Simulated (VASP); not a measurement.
# Bi (Fm-3m) in VASP: notebook

The runs below take Bi through single point, relaxation of cell and atoms, with PBEsol.

All numbers are computed with VASP 6.6.1; they aren't measurements. Logs are shortened: lines on timing, memory, paths and dates and some standing lists are left out, and cuts for length are marked.

## Step 1: The cell of the first run

Symmetry: Fm-3m, No. 225, cubic system. The conventional cell has a = 4.946 Å, b = 4.946 Å, c = 4.946 Å, α = 90.00°, β = 90.00°, γ = 90.00°. Bi (site symmetry m-3m) has 12 Bi at 3.50 Å within 4.6 Å.

This isn't the form of Bi at room conditions, which is rhombohedral.

## Step 2: Single point, PBEsol

Contents of INCAR:

```
PREC = Accurate
ENCUT = 520
EDIFF = 1E-6
ISMEAR = 0
SIGMA = 0.1
LREAL = F
LASPH = T
NELM = 100
ALGO = Normal
ISIF = 2
LWAVE = F
LCHARG = F
GGA = PS
NBANDS = 14
```

Contents of KPOINTS:

```
Automatic mesh
0
Gamma
  14 14 14
```

Contents of POSCAR:

```
Bi
1.0
    0.0000000000      2.4730891361      2.4730891361
    2.4730891361      0.0000000000      2.4730891361
    2.4730891361      2.4730891361      0.0000000000
Bi
1
Direct
    0.0000000000      0.0000000000      0.0000000000
```

Potentials or basis: VASP PAW PBE potentials, release 64 (Bi_d).

On the command line:

```console
$ cat potpaw_PBE.64/Bi_d/POTCAR > POTCAR
$ mpirun -np 1 vasp_std > vasp.out
```

OUTCAR:

```text
PREC = Accurate
   ENCUT = 520
   EDIFF = 1E-6
   ISMEAR = 0
   LREAL = F
   LASPH = T
   NELM = 100
   ISIF = 2
   GGA = PS

 ion  position               nearest neighbor table
   1  0.000  0.000  0.000-

  LATTYP: Found a face centered cubic cell.
 ALAT       =     4.9461782722

  Lattice vectors:

 A1 = (   0.0000000000,   2.4730891361,   2.4730891361)
 A2 = (   2.4730891361,   0.0000000000,   2.4730891361)
 A3 = (   2.4730891361,   2.4730891361,   0.0000000000)

Analysis of symmetry for initial positions (statically):
=====================================================================
 Subroutine PRICEL returns:
 Original cell was already a primitive cell.

 Routine SETGRP: Setting up the symmetry group for a
 face centered cubic supercell.

 Subroutine GETGRP returns: Found 48 space group operations
 (whereof 48 operations were pure point group operations)
 out of a pool of 48 trial point group operations.

The static configuration has the point symmetry O_h .

Analysis of symmetry for dynamics (positions and initial velocities):
=====================================================================
 Subroutine PRICEL returns:
 Original cell was already a primitive cell.

 Routine SETGRP: Setting up the symmetry group for a
 face centered cubic supercell.

 Subroutine GETGRP returns: Found 48 space group operations
 (whereof 48 operations were pure point group operations)
 out of a pool of 48 trial point group operations.

The dynamic configuration has the point symmetry O_h .

 Subroutine INISYM returns: Found 48 space group operations
 (whereof 48 operations are pure point group operations),
 and found     1 'primitive' translations

----------------------------------------------------------------------------------------

                                     Primitive cell

  volume of cell :      30.2517

  direct lattice vectors                    reciprocal lattice vectors
     0.000000000  2.473089136  2.473089136    -0.202176296  0.202176296  0.202176296
     2.473089136  0.000000000  2.473089136     0.202176296 -0.202176296  0.202176296
     2.473089136  2.473089136  0.000000000     0.202176296  0.202176296 -0.202176296

  length of vectors
     3.497476197  3.497476197  3.497476197     0.350179616  0.350179616  0.350179616

  position of ions in fractional coordinates (direct lattice)
     0.000000000  0.000000000  0.000000000

  ion indices of the primitive-cell ions
   primitive index   ion index
                 1           1

----------------------------------------------------------------------------------------

 KPOINTS: Automatic mesh

Automatic generation of k-mesh.
 Grid dimensions read from file:
 generate k-points for:   14   14   14

 Generating k-lattice:

  Cartesian coordinates                     Fractional coordinates (reciprocal lattice)
    -0.014441164  0.014441164  0.014441164     0.071428571  0.000000000  0.000000000
     0.014441164 -0.014441164  0.014441164     0.000000000  0.071428571  0.000000000
     0.014441164  0.014441164 -0.014441164     0.000000000  0.000000000  0.071428571

  Length of vectors
     0.025012830  0.025012830  0.025012830

  Shift w.r.t. Gamma in fractional coordinates (k-lattice)
     0.000000000  0.000000000  0.000000000

 Subroutine IBZKPT returns following result:
 ===========================================

 Found    104 irreducible k-points:

 Following reciprocal coordinates:
            Coordinates               Weight
  0.000000  0.000000  0.000000      1.000000
  0.071429  0.000000  0.000000      8.000000
  0.142857  0.000000  0.000000      8.000000
  0.214286  0.000000  0.000000      8.000000
  0.285714  0.000000  0.000000      8.000000
  0.357143  0.000000  0.000000      8.000000
[... 16 lines left out ...]
  0.214286  0.142857  0.000000     24.000000
  0.285714  0.142857  0.000000     24.000000
 [... further k-points ...]
   k-points           NKPTS =    104   k-points in BZ     NKDIM =    104   number of bands    NBANDS=     14
   number of dos      NEDOS =    301   number of ions     NIONS =      1
   total plane-waves  NPLWV =  21952
   dimension x,y,z NGX =    28 NGY =   28 NGZ =   28
   dimension x,y,z NGXF=    56 NGYF=   56 NGZF=   56
   ions per type =               1
   NGX,Y,Z   is equivalent  to a cutoff of  13.31, 13.31, 13.31 a.u.
   NGXF,Y,Z  is equivalent  to a cutoff of  26.62, 26.62, 26.62 a.u.
 SYSTEM =  unknown system
   PREC   = accura    normal or accurate (medium, high low for compatibility)
   ISTART =      0    job   : 0-new  1-cont  2-samecut
   ICHARG =      2    charge: 1-file 2-atom 10-const
   ISPIN  =      1    spin polarized calculation?
   LNONCOLLINEAR =      F non collinear calculations
   LSORBIT =      F    spin-orbit coupling
   LASPH  =      T    aspherical Exc in radial PAW
   ENCUT  =  520.0 eV  38.22 Ry    6.18 a.u.   6.50  6.50  6.50*2*pi/ulx,y,z
   NELM   =    100;   NELMIN=  2; NELMDL= -5     # of ELM steps
   EDIFF  = 0.1E-05   stopping-criterion for ELM
   LREAL  =      F    real-space projection
   EDIFFG = 0.1E-04   stopping-criterion for IOM
   NSW    =      0    number of steps for IOM
   IBRION =     -1    ionic relax: 0-MD 1-quasi-New 2-CG
   NFREE  =      0    steps in history (QN), initial steepest desc. (CG)
   ISIF   =      2    stress and relaxation
   ISYM   =      2    0-nonsym 1-usesym 2-fastsym
   POTIM  = 0.5000    time-step for ionic-motion
   TEBEG  =    0.0;   TEEND  =   0.0 temperature during run
   PSTRESS=    0.0 pullay stress
   NELECT =      15.0000    total number of electrons
   NUPDOWN=      -1.0000    fix difference up-down
   EMIN   =  10.00;   EMAX   =-10.00  energy-range for DOS
   EFERMI =   0.00;   METHOD = LEGACY
   ISMEAR =     0;   SIGMA  =   0.10  broadening in eV -4-tet -1-fermi 0-gaus
   EFERMI_NEDOS =   21; number of points for ismear=-14 and -15
   IALGO  =     38    algorithm
   IMIX   =      4    mixing-type and parameters
     AMIX     =   0.40;   BMIX     =  1.00
     AMIX_MAG =   1.60;   BMIX_MAG =  1.00
  volume/ion in A,a.u.               =      30.25       204.15
  Fermi-wavevector in a.u.,A,eV,Ry     =   1.295753  2.448618 22.843845  1.678975
  Thomas-Fermi vector in A             =   2.427253
   LORBIT       =      0    0 simple, 1 ext, 2 COOP (PROOUT), +10 PAW based schemes
   GGA     = PS    functional components
   LHFCALC =     F    Hartree Fock is set to
   AEXX    =    0.0000 exact exchange contribution
   IVDW    =     0    specifies the selected vdW correction
   LEPSILON=     F    determine dielectric tensor
   LRPA    =     F    only Hartree local field effects (RPA)
 non-spin polarized calculation
 Gauss-broadening in eV      SIGMA  =   0.10
  energy-cutoff  :      520.00
  volume of cell :       30.25
 maximum number of plane-waves:       869
 NGX is ok and might be reduce to    28
   NGX = 13   NGY = 13   NGZ = 13

 number of electron      15.0000002 magnetization

 Free energy of the ion-electron system (eV)
  ---------------------------------------------------
  ext. energy  EPLUGINS =         0.00000000
  ---------------------------------------------------
  free energy    TOTEN  =        -4.15819891 eV

  energy without entropy =       -4.15462154  energy(sigma->0) =       -4.15641022

 E-fermi :   8.2331     XC(G=0): -10.5767

 val. band max:        8.1802337194   @ k =   0.4286   0.2857   0.1429
 cond. band min:       8.3190556751   @ k =  -0.4286   0.4286   0.0714
 fundamental gap:      0.1388219556
 Fermi energy:         8.2330805812

 k-point     1 :       0.0000    0.0000    0.0000
  band No.  band energies     occupation
      1     -14.8417      2.00000
      2     -14.8417      2.00000
      3     -14.8417      2.00000
      4     -14.7630      2.00000
      5     -14.7630      2.00000
      6      -5.6305      2.00000
      7      13.3205      0.00000
      8      13.3205      0.00000
      9      13.3205      0.00000
     10      17.2396      0.00000
     11      17.3382      0.00000
     12      19.1446      0.00000
     13      19.1446      0.00000
     14      19.1446      0.00000

 k-point     2 :       0.0714    0.0000    0.0000
  band No.  band energies     occupation
      1     -14.8410      2.00000
      2     -14.8372      2.00000
      3     -14.8372      2.00000
      4     -14.7630      2.00000
      5     -14.7630      2.00000
      6      -5.5393      2.00000
      7      12.2297      0.00000
      8      13.2099      0.00000
      9      13.2099      0.00000
     10      16.8152      0.00000
     11      18.0084      0.00000
     12      19.3409      0.00000
     13      19.3409      0.00000
     14      20.3005      0.00000

 k-point     3 :       0.1429    0.0000    0.0000
  band No.  band energies     occupation
      1     -14.8394      2.00000
      2     -14.8273      2.00000
      3     -14.8273      2.00000
      4     -14.7606      2.00000
      5     -14.7606      2.00000
      6      -5.2676      2.00000
      7      10.1993      0.00000
      8      12.9261      0.00000
      9      12.9261      0.00000
     10      16.2870      0.00000
     11      19.1794      0.00000
     12      19.7562      0.00000
     13      19.7562      0.00000
     14      20.1745      0.00000

 k-point     4 :       0.2143    0.0000    0.0000
  band No.  band energies     occupation
      1     -14.8375      2.00000
      2     -14.8206      2.00000
      3     -14.8206      2.00000
      4     -14.7494      2.00000
      5     -14.7494      2.00000
      6      -4.8238      2.00000
      7       8.0925      1.95315
      8      12.5654      0.00000
      9      12.5654      0.00000
     10      15.9201      0.00000
     11      19.1302      0.00000
     12      19.4801      0.00000
     13      19.4801      0.00000
     14      20.5233      0.00000

 k-point     5 :       0.2857    0.0000    0.0000
  band No.  band energies     occupation
      1     -14.8361      2.00000
      2     -14.8220      2.00000
      3     -14.8220      2.00000
      4     -14.7281      2.00000
      5     -14.7281      2.00000
      6      -4.2301      2.00000
      7       6.1344      2.00000
      8      12.2116      0.00000
      9      12.2116      0.00000
     10      15.7132      0.00000
     11      18.2145      0.00000
[... 276 lines left out ...]
 k-point    22 :       0.1429    0.1429    0.0000
  band No.  band energies     occupation
      1     -14.8576      2.00000
      2     -14.8085      2.00000
      3     -14.8085      2.00000
      4     -14.7797      2.00000
      5     -14.7491      2.00000
      6      -5.1463      2.00000
      7      10.8540      0.00000
      8      11.8484      0.00000
      9      11.8484      0.00000
     10      15.6878      0.00000
     11      17.6033      0.00000
     12      20.6902      0.00000
     13      21.2423      0.00000
     14      21.2423      0.00000

 k-point    23 :       0.2143    0.1429    0.0000
  band No.  band energies     occupation
      1     -14.8617      2.00000
      2     -14.7989      2.00000
      3     -14.7949      2.00000
      4     -14.7806      2.00000
      5     -14.7393      2.00000
      6      -4.8191      2.00000
      7       9.3400      0.00000
      8      11.3468      0.00000
      9      11.5434      0.00000
     10      15.6124      0.00000
     11      16.7596      0.00000
     12      20.5315      0.00000
     13      21.7917      0.00000
     14      22.0368      0.00000

 k-point    24 :       0.2857    0.1429    0.0000
  band No.  band energies     occupation
      1     -14.8597      2.00000
      2     -14.8051      2.00000
      3     -14.7906      2.00000
      4     -14.7634      2.00000
      5     -14.7205      2.00000
      6      -4.3287      2.00000
      7       7.4858      2.00000
      8      10.9649      0.00000
      9      11.0831      0.00000
     10      15.4990      0.00000
     11      16.9454      0.00000
     12      20.0758      0.00000
     13      21.2444      0.00000
     14      21.5624      0.00000

 [... further k-points ...]

------------------------ aborting loop because EDIFF is reached ----------------------------------------

  FORCE on cell =-STRESS in cart. coord.  units (eV):
  Direction    XX          YY          ZZ          XY          YZ          ZX
  --------------------------------------------------------------------------------------
  -------------------------------------------------------------------------------------
  Total       -0.0135792     -0.0135792     -0.0135792      0.0000000      0.0000000      0.0000000
  in kB       -0.7191755     -0.7191755     -0.7191755      0.0000000      0.0000000      0.0000000
  external PRESSURE =      -0.7191755 kB  Pullay stress =       0.0000000 kB

 VOLUME and BASIS-vectors are now :
 -----------------------------------------------------------------------------
  energy-cutoff  :      520.00
  volume of cell :       30.25
      direct lattice vectors                 reciprocal lattice vectors
     0.000000000  2.473089136  2.473089136    -0.202176296  0.202176296  0.202176296
     2.473089136  0.000000000  2.473089136     0.202176296 -0.202176296  0.202176296
     2.473089136  2.473089136  0.000000000     0.202176296  0.202176296 -0.202176296

 POSITION                                       TOTAL-FORCE (eV/Angst)
 -----------------------------------------------------------------------------------
      0.00000      0.00000      0.00000         0.000000      0.000000      0.000000
 -----------------------------------------------------------------------------------
    total drift:                               -0.000000     -0.000000     -0.000000

  FREE ENERGIE OF THE ION-ELECTRON SYSTEM (eV)
  ---------------------------------------------------
  free  energy   TOTEN  =        -4.1581989112 eV

  energy  without entropy=       -4.1546215359  energy(sigma->0) =       -4.15641022
```

Run time: 62 s. Hardware: 1 thread of Intel Xeon 8259CL, shared host; peak memory 0.18 GiB.

Results:

```yaml
Free_energy: -4.1582 eV
Pressure: -0.1 GPa
Band_gap_on_the_k_mesh: zero (an odd number of electrons rules out a gap without spin polarisation)
```

Caveat: the PAW data sets were made with another functional, which shifts forces and pressure a little; spin-orbit coupling is left out, which moves the levels of the heavy elements.

(Part 1 of 2 ends here.)
